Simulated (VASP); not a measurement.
Here is a VASP 6.6.1 calculation.

Contents of INCAR:

```
SYSTEM = B2C3
ALGO = Normal
EDIFF = 1E-7
EDIFFG = -0.04
ENCUT = 600
GGA = PE
GGA_COMPAT = .FALSE.
IBRION = 2
ISIF = 3
ISMEAR = 0
LASPH = .TRUE.
LCHARG = .FALSE.
LREAL = .FALSE.
LWAVE = .FALSE.
NELM = 120
NELMIN = 4
NSW = 90
PREC = Accurate
SIGMA = 0.1
```

Contents of KPOINTS:

```
k-points
0
G
  6 6 4
  0 0 0
```

File POSCAR:

```
B2C3
1.0
    2.9578140162      0.0000000000      0.0000000000
   -1.4789070081      2.5615420777      0.0000000000
    0.0000000000      0.0000000000      4.6018781520
B C
2 3
Direct
    0.3333333333      0.6666666667      0.2450000000
    0.6666666667      0.3333333333      0.7550000000
    0.0000000000      0.0000000000      0.0000000000
    0.3333333333      0.6666666667      0.6450000000
    0.6666666667      0.3333333333      0.3550000000
```

Potentials or basis: VASP PAW PBE potentials, release 64 (B, C).

The run is started by

```console
$ cat potpaw_PBE.64/B/POTCAR potpaw_PBE.64/C/POTCAR > POTCAR
$ mpirun -np 1 vasp_std > vasp.out
```

**Question.** Predict the relaxed volume.

**Answer.** 7.91 Å³/atom.

**Question.** What does it give for the space group after relaxing (to 0.1 Å)?

**Answer.** P-3m1 (No. 164).

**Question.** Predict the relaxed cell.

**Answer.** a = 2.722 Å, b = 2.722 Å, c = 6.166 Å, α = 90.00°, β = 90.00°, γ = 120.00°.

Forces on the atoms (eV/Å):
```
B    0.000  0.000  0.013
B    0.000  0.000 -0.013
C    0.000  0.000  0.000
C    0.000  0.000 -0.024
C    0.000  0.000  0.024
```

Caveat: the k points lie up to 0.44 Å⁻¹ apart in the final cell, too coarse for converged energies and pressures of a metal; a cell axis changed by over 15 % at a fixed basis, so the end point is rough.

Time and hardware: the PBE cell relaxation behind this (5 atoms in its input) took 3.2 min of wall time on one MPI rank of Intel Xeon (Emerald Rapids). The host was shared with other jobs.
